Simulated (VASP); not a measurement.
Set up this calculation in VASP 6.6.1, as the native input.

```
Task                   : single point
Functional             : r2SCAN
Potentials or basis    : VASP PAW PBE potentials, release 64 (W_sv)
Cutoff                 : 550 eV
k mesh                 : 10 × 10 × 10
Occupations            : gaussian, width 0.15 eV
Spin                   : no spin polarisation
Dipole correction      : no
Further INCAR settings : ALGO = Normal; EDIFF = 1e-06; NBANDS = 66
```

W:

```xyz
8
Lattice="4.0600 -4.0600 0.0000 4.0600 0.0000 4.0600 0.0000 -4.0600 4.0600" Properties=species:S:1:pos:R:3 pbc="T T T"
W     2.0762   -1.9838    0.0462
W     2.0300   -4.0600    2.0300
W     4.0600   -2.0300    2.0300
W     4.0600   -4.0600    4.0600
W     0.0000    0.0000    0.0000
W     0.0000   -2.0300    2.0300
W     2.0300    0.0000    2.0300
W     2.0300   -2.0300    4.0600
```

This cell differs from its parent crystal: atom 1 (W) moved +0.080 Å along Cartesian [1 1 1].

These files were run (other wordings do the same):

POSCAR

```
W
1.0
    4.0600000000     -4.0600000000      0.0000000000
    4.0600000000      0.0000000000      4.0600000000
    0.0000000000     -4.0600000000      4.0600000000
W
8
Direct
    0.4943118200      0.0170645400     -0.0056881800
    0.5000000000      0.0000000000      0.5000000000
    0.5000000000      0.5000000000      0.0000000000
    0.5000000000      0.5000000000      0.5000000000
    0.0000000000      0.0000000000      0.0000000000
    0.0000000000      0.0000000000      0.5000000000
    0.0000000000      0.5000000000      0.0000000000
    0.0000000000      0.5000000000      0.5000000000
```

INCAR.step1

```
ALGO = Normal
EDIFF = 1E-5
ENCUT = 550
GGA = PE
GGA_COMPAT = False
ISMEAR = 0
KPAR = 4
LASPH = True
LCHARG = False
LREAL = False
LWAVE = True
NBANDS = 66
NELM = 120
PREC = Accurate
SIGMA = 0.15
```

INCAR.step2

```
ALGO = Normal
EDIFF = 1E-6
ENCUT = 550
GGA_COMPAT = False
ISIF = 2
ISMEAR = 0
ISTART = 1
KPAR = 4
LASPH = True
LCHARG = False
LMIXTAU = True
LREAL = False
LWAVE = False
METAGGA = R2SCAN
NBANDS = 66
NELM = 120
PREC = Accurate
SIGMA = 0.15
```

KPOINTS

```
k-points
0
Gamma
  10 10 10
```

Potentials or basis: VASP PAW PBE potentials, release 64 (W_sv).

The run is started by

```console
$ cat potpaw_PBE.64/W_sv/POTCAR > POTCAR
$ cp INCAR.step1 INCAR
$ mpirun -np 4 vasp_std > vasp.out
$ cp INCAR.step2 INCAR
$ mpirun -np 4 vasp_std > vasp.out
```

It gave:

```yaml
Pressure: -7.7 GPa
Largest_force: 0.790 eV/Å
Band_gap_on_the_k_mesh: zero (bands 56 and 57 overlap by 0.77 eV)
```

Caveat: the cell differs from its parent crystal (atom 1 (W) moved +0.080 Å along Cartesian [1 1 1]); the cell stands under tension; the PAW data sets were made with another functional, which shifts forces and pressure a little; spin-orbit coupling is left out, which moves the levels of the heavy elements.

Wall time 31 min on 4 MPI ranks on Oxide Virtual Turin-like Processor, with other jobs on the host, peak memory 0.85 GiB a rank.
